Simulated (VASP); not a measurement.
# SnSe2 in VASP: notebook, part 3 of 3

VASP 6.6.1.

**4. Single point, PBE+D3(BJ) (strain along x -0.020, then relaxed in part)**

The input, INCAR:

```
ALGO     = Normal         # electronic algorithm
DIPOL    = 0.5 0.5 0.500
EDIFF    = 1E-6           # SCF threshold, eV
ENCUT    = 400            # plane-wave cutoff, eV
GGA      = PE             # functional
GGA_COMPAT= False        
IDIPOL   = 3            
ISIF     = 2              # what is computed and relaxed
ISMEAR   = 0              # smearing method
IVDW     = 12             # dispersion correction
LASPH    = True           # aspherical terms in the spheres
LCHARG   = False          # write CHGCAR
LDIPOL   = True         
LREAL    = False          # projectors in reciprocal space
LWAVE    = False          # write WAVECAR
NBANDS   = 20             # bands
NELM     = 120            # most SCF steps
NELMDL   = -8           
PREC     = Accurate       # precision mode
SIGMA    = 0.1            # smearing width, eV
```

The input, KPOINTS:

```
k-points
0
Gamma
  12 12 1
```

The input, POSCAR:

```
SnSe2
1.0
    3.6779759099      0.0000000000      0.0000000000
   -1.8389879549      3.2502250739      0.0000000000
    0.0000000000      0.0000000000     32.0000000000
Sn Se
1 2
Direct
    0.0011316770      0.0022633540      0.5000000000
    0.3327674949      0.6655349897      0.5540421754
    0.3327674949      0.6655349897      0.4459578246
```

Command:

```
$ cat potpaw_PBE.64/Sn_d/POTCAR potpaw_PBE.64/Se/POTCAR > POTCAR
$ mpirun -np 1 vasp_std > vasp.out
```

Run time: 4 min. Hardware: 1 thread of AMD EPYC 9R45 (Zen 5), shared host; peak memory 0.45 GiB.

The run converged. Its results:

```
Free energy                : -11.8173 eV
Largest force              : 0.017 eV/Å
Band gap on the k mesh     : zero (bands 13 and 14 overlap by 0.15 eV)
Dispersion energy per atom : -0.259 eV
```

Forces in eV/Å, atoms in the order of the input:
```
Sn   0.000 -0.003  0.000
Se   0.000  0.002  0.017
Se   0.000  0.002 -0.017
```

Levels at points of the mesh, in eV from the Fermi level:
```
           k point  band 10  band 11  band 12  band 13  band 14  band 15  band 16  band 17
(0.00, 0.00, 0.00)    -0.85    -0.70    -0.05     0.07     0.61     3.70     4.15     4.32
(0.50, 0.00, 0.00)    -4.10    -2.41    -0.82    -0.66    -0.09     2.15     3.87     4.81
(0.00, 0.50, 0.00)    -4.13    -2.20    -0.70    -0.66    -0.02     2.29     4.05     5.01
```

Caveat: the cell differs from its parent crystal (strain along x -0.020, then relaxed in part); spin-orbit coupling is left out, which moves the levels of the heavy elements.

**5. Single point, PBE+D3(BJ)**

This run uses another cell than the first one.

The input, INCAR:

```
SYSTEM = SnSe2
PREC = Accurate
ENCUT = 400
EDIFF = 1E-6
ISMEAR = 0
SIGMA = 0.1
LREAL = .False.
LASPH = .True.
NELM = 120
ALGO = Normal
ISIF = 2
LWAVE = .False.
LCHARG = .False.
LDIPOL = .True.
IDIPOL = 3
DIPOL = 0.5 0.5 0.500
GGA = PE
IVDW = 12
NBANDS = 20
GGA_COMPAT = .False.
NELMDL = -8
```

The input, KPOINTS:

```
regular mesh
0
Gamma
  12 12 1
  0 0 0
```

POSCAR is that of step 4.

Command:

```
$ cat potpaw_PBE.64/Sn_d/POTCAR potpaw_PBE.64/Se/POTCAR > POTCAR
$ mpirun -np 1 vasp_std > vasp.out
```

Wall time 4 min (1 thread of AMD EPYC 9R45 (Zen 5), shared host); peak memory 0.45 GiB.

It converged, with:

```yaml
Free_energy: -11.8173 eV
Largest_force: 0.017 eV/Å
Band_gap_on_the_k_mesh: zero (bands 13 and 14 overlap by 0.15 eV)
Dispersion_energy_per_atom: -0.259 eV
```

Forces in eV/Å, atoms in the order of the input:
```
Sn   0.000 -0.003  0.000
Se   0.000  0.002  0.017
Se   0.000  0.002 -0.017
```

Levels at points of the mesh, in eV from the Fermi level:
| k point | band 11 | band 12 | band 13 | band 14 | band 15 | band 16 |
| --- | --- | --- | --- | --- | --- | --- |
| (0.00, 0.00, 0.00) | -0.70 | -0.05 | 0.07 | 0.61 | 3.70 | 4.15 |
| (0.50, 0.00, 0.00) | -2.41 | -0.82 | -0.66 | -0.09 | 2.15 | 3.87 |
| (0.00, 0.50, 0.00) | -2.20 | -0.70 | -0.66 | -0.02 | 2.29 | 4.05 |

Caveat: spin-orbit coupling is left out, which moves the levels of the heavy elements.

**6. Single point, PBE+D3(BJ) (strain along x +0.020, then relaxed in part)**

The input, INCAR:

```
SYSTEM = SnSe2
PREC = Accurate ; ENCUT = 400
EDIFF = 1E-6 ; ISMEAR = 0
SIGMA = 0.1 ; LREAL = .FALSE.
LASPH = .TRUE. ; NELM = 120
ALGO = Normal ; ISIF = 2
LWAVE = .FALSE. ; LCHARG = .FALSE.
LDIPOL = .TRUE. ; IDIPOL = 3
DIPOL = 0.5 0.5 0.500 ; GGA = PE
IVDW = 12 ; NBANDS = 20
GGA_COMPAT = .FALSE. ; NELMDL = -8
```

The input, KPOINTS:

```
regular mesh
0
G
  12 12 1
  0 0 0
```

The input, POSCAR:

```
SnSe2
1.0
    3.8280973756      0.0000000000      0.0000000000
   -1.9140486878      3.2502250739      0.0000000000
    0.0000000000      0.0000000000     32.0000000000
Sn Se
1 2
Direct
   -0.0007230805     -0.0014461610      0.5000000000
    0.3336948736      0.6673897472      0.5537348193
    0.3336948736      0.6673897472      0.4462651807
```

Potentials or basis: VASP PAW PBE potentials, release 64 (Sn_d, Se).

Command:

```
$ cat potpaw_PBE.64/Sn_d/POTCAR potpaw_PBE.64/Se/POTCAR > POTCAR
$ mpirun -np 1 vasp_std > vasp.out
```

Wall time 4.8 min (1 thread of AMD EPYC 9R45 (Zen 5), shared host); peak memory 0.5 GiB.

Results (log left out):

- Free energy: -11.8195 eV
- Largest force: 0.014 eV/Å
- Band gap on the k mesh: zero (bands 13 and 14 overlap by 0.07 eV)
- Dispersion energy per atom: -0.249 eV

Forces in eV/Å, atoms in the order of the input:
```
Sn   0.000 -0.001  0.000
Se   0.000  0.001  0.014
Se   0.000  0.001 -0.014
```

Levels at points of the mesh, in eV from the Fermi level:
| k point | band 9 | band 10 | band 11 | band 12 | band 13 | band 14 | band 15 | band 16 | band 17 | band 18 |
| --- | --- | --- | --- | --- | --- | --- | --- | --- | --- | --- |
| (0.00, 0.00, 0.00) | -1.76 | -0.91 | -0.79 | -0.08 | 0.02 | 0.47 | 3.52 | 3.97 | 4.15 | 5.08 |
| (0.50, 0.00, 0.00) | -4.07 | -3.90 | -2.25 | -0.69 | -0.52 | 0.03 | 2.33 | 4.00 | 4.89 | 6.79 |
| (0.00, 0.50, 0.00) | -4.04 | -3.88 | -2.44 | -0.83 | -0.48 | -0.06 | 2.23 | 3.84 | 4.71 | 6.83 |

Caveat: the cell differs from its parent crystal (strain along x +0.020, then relaxed in part); spin-orbit coupling is left out, which moves the levels of the heavy elements.

**7. Single point, PBE+D3(BJ) (strain along x +0.050, then relaxed in part)**

The input, INCAR:

```
PREC = Accurate ; ENCUT = 400
EDIFF = 1E-6 ; ISMEAR = 0
SIGMA = 0.1 ; LREAL = False
LASPH = True ; NELM = 120
ALGO = Normal ; ISIF = 2
LWAVE = False ; LCHARG = False
LDIPOL = True ; IDIPOL = 3
DIPOL = 0.5 0.5 0.500 ; GGA = PE
IVDW = 12 ; NBANDS = 20
GGA_COMPAT = False ; NELMDL = -8
```

The input, KPOINTS:

```
Automatic mesh
0
Gamma
  12 12 1
```

The input, POSCAR:

```
SnSe2
1.0
    3.9406884749      0.0000000000      0.0000000000
   -1.9703442374      3.2502250739      0.0000000000
    0.0000000000      0.0000000000     32.0000000000
Sn Se
1 2
Direct
   -0.0013892931     -0.0027785862      0.5000000000
    0.3340279799      0.6680559598      0.5536098042
    0.3340279799      0.6680559598      0.4463901958
```

Potentials or basis: VASP PAW PBE potentials, release 64 (Sn_d, Se).

Command:

```
$ cat potpaw_PBE.64/Sn_d/POTCAR potpaw_PBE.64/Se/POTCAR > POTCAR
$ mpirun -np 1 vasp_std > vasp.out
```

OUTCAR:

```text
PREC = Accurate
   ENCUT = 400
   EDIFF = 1E-6
   ISMEAR = 0
   LREAL = False
   LASPH = True
   NELM = 120
   ISIF = 2
   GGA = PE
   IVDW = 12
   NELMDL = -8
 IVDW          = 12

 ion  position               nearest neighbor table
   1  0.999  0.997  0.500-   2 2.77   3 2.77   2 2.82   3 2.82   2 2.82   3 2.82
   2  0.334  0.668  0.554-   1 2.77   1 2.82   1 2.82
   3  0.334  0.668  0.446-   1 2.77   1 2.82   1 2.82

  Warning from LATTYP: Monoclinic adjustment (A1->A3, A2->A1, A3->A2)!
  LATTYP: Found a base centered orthorhombic cell.
 ALAT       =     3.9406884749
 B/A-ratio  =     1.6495721977
 C/A-ratio  =     8.1204084524

[... 756 lines left out ...]
  --------------------------------------------------------------------------------------
  -------------------------------------------------------------------------------------
  Total      -2.50995    -0.81873     0.01645    -0.00000     0.00000     0.00000
  in kB      -9.81161    -3.20047     0.06430    -0.00000     0.00000     0.00000
  external pressure =       -4.32 kB  Pullay stress =        0.00 kB

 VOLUME and BASIS-vectors are now :
 -----------------------------------------------------------------------------
  energy-cutoff  :      400.00
  volume of cell :      409.86
      direct lattice vectors                 reciprocal lattice vectors
     3.940688475  0.000000000  0.000000000     0.253762764  0.153835500  0.000000000
    -1.970344237  3.250225074  0.000000000     0.000000000  0.307671000  0.000000000
     0.000000000  0.000000000 32.000000000     0.000000000  0.000000000  0.031250000

 POSITION                                       TOTAL-FORCE (eV/Angst)
 -----------------------------------------------------------------------------------
      1.97034      3.24119     16.00000        -0.000000     -0.002446      0.000000
      0.00000      2.17133     17.71551         0.000000      0.001223      0.013386
      0.00000      2.17133     14.28449         0.000000      0.001223     -0.013386
 -----------------------------------------------------------------------------------
    total drift:                               -0.000000     -0.000073      0.000000

  FREE ENERGIE OF THE ION-ELECTRON SYSTEM (eV)
  ---------------------------------------------------
  free  energy   TOTEN  =       -11.7679314400 eV

  energy  without entropy=      -11.7647268102  energy(sigma->0) =      -11.76632913

 vacuum level on the upper side and lower side of the slab         1.938         1.938
```

Wall time 4.7 min (1 thread of AMD EPYC 9R45 (Zen 5), shared host); peak memory 0.5 GiB.

Results:

| Property | Result |
| --- | --- |
| Free energy | -11.7679 eV |
| Largest force | 0.013 eV/Å |
| Band gap on the k mesh | zero (bands 13 and 14 overlap by 0.18 eV) |
| Dispersion energy per atom | -0.241 eV |

Forces on the atoms (eV/Å):
```
Sn   0.000 -0.002  0.000
Se   0.000  0.001  0.013
Se   0.000  0.001 -0.013
```

Caveat: the cell differs from its parent crystal (strain along x +0.050, then relaxed in part); spin-orbit coupling is left out, which moves the levels of the heavy elements.

**8. The runs side by side**

```csv
cell,gap on the mesh (eV),largest force (eV/Å),work function (eV)
"a = 3.753, b = 3.753, c = 32.000 Å, angles 90.0, 90.0, 120.0°, 3 atoms, atomic positions A",none,0.01,5.56
"a = 3.750, b = 3.750, c = 32.000 Å, angles 90.0, 90.0, 120.0°, 3 atoms, atomic positions A",none,0.06,5.55
"a = 3.678, b = 3.734, c = 32.000 Å, angles 90.0, 90.0, 119.5°, 3 atoms, atomic positions B",none,0.02,-
"a = 3.828, b = 3.772, c = 32.000 Å, angles 90.0, 90.0, 120.5°, 3 atoms, atomic positions A",none,0.01,-
"a = 3.941, b = 3.801, c = 32.000 Å, angles 90.0, 90.0, 121.2°, 3 atoms, atomic positions C",none,0.01,-
```

Alike in all rows: task single point; level PBE+D3(BJ); potentials or basis VASP PAW PBE potentials, release 64 (Sn_d, Se); no spin polarisation; k mesh 12 × 12 × 1; cutoff (eV) 400; smearing gaussian 0.1 eV.

Caveats: spin-orbit coupling is left out, which moves the levels of the heavy elements.

Total energies depend on the potentials used, so only differences within one code and one set of settings carry meaning.
